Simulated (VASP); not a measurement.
# La2NbO5 (I-4m2) in VASP: single point with PBE

Aim: the single point of La2NbO5 with PBE.

Everything below comes from runs of VASP 6.6.1. Logs are shortened: lines on timing, memory, paths and dates and some standing lists are left out, and cuts for length are marked.

### 1 The cell of the first run

Symmetry: I-4m2, No. 119, tetragonal system. The conventional cell has a = 7.300 Å, b = 7.300 Å, c = 8.002 Å, α = 90.00°, β = 90.00°, γ = 90.00°. La (site symmetry 2mm) has 3 O at 2.11 to 2.31 Å within 2.8 Å. Within 2.5 Å of Nb (site symmetry -4m2) lie 4 O at 1.87 Å. Within 2.5 Å of O (site symmetry m) lie 1 Nb at 1.87 Å and 1 La at 2.31 Å. O (site symmetry -4m2) has 2 La at 2.11 Å within 2.8 Å.

The cell was generated, and may not be a known phase.

### 2 Single point, PBE

Input file INCAR:

```
ALGO     = Normal         # electronic algorithm
EDIFF    = 1E-6           # SCF threshold, eV
ENCUT    = 600            # plane-wave cutoff, eV
GGA      = PE             # functional
GGA_COMPAT= False        
ISIF     = 2              # what is computed and relaxed
ISMEAR   = 0              # smearing method
LASPH    = True           # aspherical terms in the spheres
LCHARG   = True           # write CHGCAR
LELF     = True           # ELF
LMAXMIX  = 6              # l up to which the mixer works
LREAL    = False          # projectors in reciprocal space
LVHAR    = True         
LWAVE    = False          # write WAVECAR
NBANDS   = 42             # bands
NELM     = 200            # most SCF steps
PREC     = Accurate       # precision mode
SIGMA    = 0.15           # smearing width, eV
```

Input file KPOINTS:

```
k-points
0
Gamma
  3 3 3
```

Input file POSCAR:

```
La2NbO5
1.0
   -3.6499658164      3.6499658164      4.0012294439
    3.6499658164     -3.6499658164      4.0012294439
    3.6499658164      3.6499658164     -4.0012294439
La Nb O
2 1 5
Direct
    0.9866779965      0.4866779965      0.5000000000
    0.5133220035      0.0133220035      0.5000000000
    0.0000000000      0.0000000000      0.0000000000
    0.8686264634      0.6575676813      0.7889412179
    0.8686264634      1.0796852456      0.2110587821
    0.3424323187      0.1313735366      0.2110587821
   -0.0796852456      0.1313735366      0.7889412179
    0.2500000000      0.7500000000      0.5000000000
```

Potentials or basis: VASP PAW PBE potentials, release 64 (La, Nb_sv, O).

The run is started by

```
> cat potpaw_PBE.64/La/POTCAR potpaw_PBE.64/Nb_sv/POTCAR potpaw_PBE.64/O/POTCAR > POTCAR
> mpirun -np 1 vasp_std > vasp.out
```

OUTCAR:

```text
EDIFF = 1E-6
   ENCUT = 600
   GGA = PE
   ISIF = 2
   ISMEAR = 0
   LASPH = True
   LREAL = False
   NELM = 200
   PREC = Accurate

 ion  position               nearest neighbor table
   1  0.987  0.487  0.500-   8 2.11   5 2.31   4 2.31
   2  0.513  0.013  0.500-   8 2.11   7 2.31   6 2.31
   3  0.000  0.000  0.000-   4 1.87   6 1.87   5 1.87   7 1.87
   4  0.869  0.658  0.789-   3 1.87   1 2.31
   5  0.869  0.080  0.211-   3 1.87   1 2.31
   6  0.342  0.131  0.211-   3 1.87   2 2.31
   7  0.920  0.131  0.789-   3 1.87   2 2.31
   8  0.250  0.750  0.500-   1 2.11   2 2.11

  LATTYP: Found a body centered tetragonal cell.
 ALAT       =     7.2999316328
 C/A-ratio  =     1.0962375116

  Lattice vectors:

 A1 = (  -3.6499658164,   3.6499658164,   4.0012294439)
 A2 = (   3.6499658164,  -3.6499658164,   4.0012294439)
 A3 = (   3.6499658164,   3.6499658164,  -4.0012294439)

Analysis of symmetry for initial positions (statically):
=====================================================================
 Subroutine PRICEL returns:
 Original cell was already a primitive cell.

 Routine SETGRP: Setting up the symmetry group for a
 body centered tetragonal supercell.

 Subroutine GETGRP returns: Found  8 space group operations
 (whereof  8 operations were pure point group operations)
 out of a pool of 16 trial point group operations.

The static configuration has the point symmetry D_2d.

Analysis of symmetry for dynamics (positions and initial velocities):
=====================================================================
 Subroutine PRICEL returns:
 Original cell was already a primitive cell.

 Routine SETGRP: Setting up the symmetry group for a
 body centered tetragonal supercell.

 Subroutine GETGRP returns: Found  8 space group operations
 (whereof  8 operations were pure point group operations)
 out of a pool of 16 trial point group operations.

The dynamic configuration has the point symmetry D_2d.

 Subroutine INISYM returns: Found  8 space group operations
 (whereof  8 operations are pure point group operations),
 and found     1 'primitive' translations

----------------------------------------------------------------------------------------

                                     Primitive cell

[... 85 lines left out ...]
   EDIFFG = 0.1E-04   stopping-criterion for IOM
   NSW    =      0    number of steps for IOM
   IBRION =     -1    ionic relax: 0-MD 1-quasi-New 2-CG
   NFREE  =      0    steps in history (QN), initial steepest desc. (CG)
   ISIF   =      2    stress and relaxation
   ISYM   =      2    0-nonsym 1-usesym 2-fastsym
   POTIM  = 0.5000    time-step for ionic-motion
   TEBEG  =    0.0;   TEEND  =   0.0 temperature during run
   PSTRESS=    0.0 pullay stress
   NELECT =      65.0000    total number of electrons
   NUPDOWN=      -1.0000    fix difference up-down
   EMIN   =  10.00;   EMAX   =-10.00  energy-range for DOS
   EFERMI =   0.00;   METHOD = LEGACY
   ISMEAR =     0;   SIGMA  =   0.15  broadening in eV -4-tet -1-fermi 0-gaus
   EFERMI_NEDOS =   21; number of points for ismear=-14 and -15
   IALGO  =     38    algorithm
   IMIX   =      4    mixing-type and parameters
     AMIX     =   0.40;   BMIX     =  1.00
     AMIX_MAG =   1.60;   BMIX_MAG =  1.00
  volume/ion in A,a.u.               =      26.65       179.86
  Fermi-wavevector in a.u.,A,eV,Ry     =   1.101799  2.082098 16.516935  1.213960
  Thomas-Fermi vector in A             =   2.238232
   LORBIT       =      0    0 simple, 1 ext, 2 COOP (PROOUT), +10 PAW based schemes
   GGA     = PE    functional components
   LHFCALC =     F    Hartree Fock is set to
   AEXX    =    0.0000 exact exchange contribution
   IVDW    =     0    specifies the selected vdW correction
   LEPSILON=     F    determine dielectric tensor
   LRPA    =     F    only Hartree local field effects (RPA)
 non-spin polarized calculation
 Gauss-broadening in eV      SIGMA  =   0.15
  energy-cutoff  :      600.00
  volume of cell :      213.22
 maximum number of plane-waves:      7138
 NGX is ok and might be reduce to    54

 number of electron      65.0000003 magnetization

 Free energy of the ion-electron system (eV)
  ---------------------------------------------------
  ext. energy  EPLUGINS =         0.00000000
  ---------------------------------------------------
  free energy    TOTEN  =       -66.19964742 eV

  energy without entropy =      -66.18246278  energy(sigma->0) =      -66.19105510

 E-fermi :   4.0680     XC(G=0):  -7.6100

 val. band max:        4.0174882334   @ k =  -0.3333   0.3333   0.0000
 cond. band min:       4.3023629566   @ k =  -0.3333   0.3333   0.3333
 fundamental gap:      0.2848747232
 Fermi energy:         4.0680225641

 k-point     1 :       0.0000    0.0000    0.0000
  band No.  band energies     occupation
      1     -53.3573      2.00000
      2     -29.7217      2.00000
      3     -29.7217      2.00000
      4     -29.6684      2.00000
      5     -29.6660      2.00000
      6     -29.5743      2.00000
[... 259 lines left out ...]
     41       5.3966      0.00000
     42       5.4305      0.00000

------------------------ aborting loop because EDIFF is reached ----------------------------------------

  FORCE on cell =-STRESS in cart. coord.  units (eV):
  Direction    XX          YY          ZZ          XY          YZ          ZX
  --------------------------------------------------------------------------------------
  -------------------------------------------------------------------------------------
  Total        0.1850120      0.1850120     -0.2334496      0.0000000     -0.0000000      0.0000000
  in kB        1.3902072      1.3902072     -1.7541740      0.0000000     -0.0000000      0.0000000
  external PRESSURE =       0.3420801 kB  Pullay stress =       0.0000000 kB

 VOLUME and BASIS-vectors are now :
 -----------------------------------------------------------------------------
  energy-cutoff  :      600.00
  volume of cell :      213.22
      direct lattice vectors                 reciprocal lattice vectors
    -3.649965816  3.649965816  4.001229444     0.000000000  0.136987584  0.124961592
     3.649965816 -3.649965816  4.001229444     0.136987584  0.000000000  0.124961592
     3.649965816  3.649965816 -4.001229444     0.136987584  0.136987584  0.000000000

 POSITION                                       TOTAL-FORCE (eV/Angst)
 -----------------------------------------------------------------------------------
      0.00000      3.64997      3.89462         0.000000      0.000000     -0.057127
      0.00000      3.64997      0.10661         0.000000      0.000000      0.057127
      0.00000      0.00000      0.00000         0.000000     -0.000000     -0.000000
      2.10925      3.64997      2.94992        -0.043190      0.000000      0.016640
     -2.10925      3.64997      2.94992         0.043190      0.000000      0.016640
      0.00000      1.54071      1.05131         0.000000      0.043190     -0.016640
      0.00000      5.75922      1.05131         0.000000     -0.043190     -0.016640
      3.64997      0.00000      2.00061         0.000000      0.000000     -0.000000
 -----------------------------------------------------------------------------------
    total drift:                               -0.000002      0.000002      0.000000

  FREE ENERGIE OF THE ION-ELECTRON SYSTEM (eV)
  ---------------------------------------------------
  free  energy   TOTEN  =       -66.1996474182 eV

  energy  without entropy=      -66.1824627798  energy(sigma->0) =      -66.19105510
```

OSZICAR:

```text
N       E                     dE             d eps       ncg     rms          rms(c)
DAV:   1     0.102672599010E+04    0.10267E+04   -0.27988E+04   504   0.213E+03
DAV:   2     0.270386861309E+03   -0.75634E+03   -0.69198E+03   568   0.447E+02
DAV:   3    -0.794927615540E+01   -0.27834E+03   -0.26714E+03   694   0.282E+02
DAV:   4    -0.754324644024E+02   -0.67483E+02   -0.65311E+02   840   0.122E+02
DAV:   5    -0.809209002039E+02   -0.54884E+01   -0.54160E+01   930   0.353E+01    0.254E+01
DAV:   6    -0.656546766235E+02    0.15266E+02   -0.13020E+02   752   0.536E+01    0.129E+01
DAV:   7    -0.661974165610E+02   -0.54274E+00   -0.17024E+01   928   0.323E+01    0.528E+00
DAV:   8    -0.662064856322E+02   -0.90691E-02   -0.22208E+00   904   0.810E+00    0.291E+00
DAV:   9    -0.661956184623E+02    0.10867E-01   -0.57558E-01   936   0.487E+00    0.779E-01
DAV:  10    -0.661962309673E+02   -0.61251E-03   -0.63642E-02   880   0.181E+00    0.376E-01
DAV:  11    -0.662005899747E+02   -0.43590E-02   -0.51333E-02   832   0.129E+00    0.303E-01
DAV:  12    -0.661990850943E+02    0.15049E-02   -0.93501E-03   840   0.678E-01    0.148E-01
DAV:  13    -0.661997480309E+02   -0.66294E-03   -0.86067E-03   832   0.462E-01    0.115E-01
DAV:  14    -0.661995964224E+02    0.15161E-03   -0.16416E-03   832   0.302E-01    0.300E-02
DAV:  15    -0.661996404009E+02   -0.43979E-04   -0.28402E-04   912   0.106E-01    0.114E-02
DAV:  16    -0.661996483532E+02   -0.79523E-05   -0.56626E-05   848   0.516E-02    0.131E-02
DAV:  17    -0.661996467904E+02    0.15628E-05   -0.22140E-05   720   0.297E-02    0.329E-03
DAV:  18    -0.661996474182E+02   -0.62780E-06   -0.73522E-06   672   0.181E-02
   1 F= -.66199647E+02 E0= -.66191055E+02  d E =-.171846E-01
```

stdout:

```text
POSCAR found type information on POSCAR LaNbO
 POSCAR found :  3 types and       8 ions
 scaLAPACK will be used
 LDA part: xc-table for (Slater+PW92), standard interpolation
 POSCAR, INCAR and KPOINTS ok, starting setup
 FFT: planning ... GRIDC
 FFT: planning ... GRID_SOFT
 FFT: planning ... GRID
 WAVECAR not read
 entering main loop
```

It took 3.5 min on 1 thread of Intel Xeon (Emerald Rapids), shared host; peak memory 0.43 GiB.

Results:

```yaml
Free_energy: -66.1996 eV
Pressure: 0.0 GPa
Largest_force: 0.057 eV/Å
Band_gap_on_the_k_mesh: zero (an odd number of electrons rules out a gap without spin polarisation)
```

Forces in eV/Å, atoms in the order of the input:
```
La   0.000  0.000 -0.057
La   0.000  0.000  0.057
Nb   0.000  0.000  0.000
O   -0.043  0.000  0.017
O    0.043  0.000  0.017
O    0.000  0.043 -0.017
O    0.000 -0.043 -0.017
O    0.000  0.000  0.000
```

Levels at points of the mesh, in eV from the Fermi level:
| k point | band 29 | band 30 | band 31 | band 32 | band 33 | band 34 | band 35 | band 36 | band 37 | band 38 |
| --- | --- | --- | --- | --- | --- | --- | --- | --- | --- | --- |
| (0.00, 0.00, 0.00) | -4.42 | -4.30 | -3.94 | -3.94 | -0.91 | 0.60 | 0.70 | 1.12 | 1.12 | 1.12 |

Caveat: the k points lie up to 0.39 Å⁻¹ apart, too coarse for converged energies and pressures of a metal; spin-orbit coupling is left out, which moves the levels of the heavy elements; an odd number of electrons without spin polarisation forces a metal; a magnetic or distorted state may lie lower.

The gap in the log of VASP goes by the Fermi energy; the results here count the filled bands.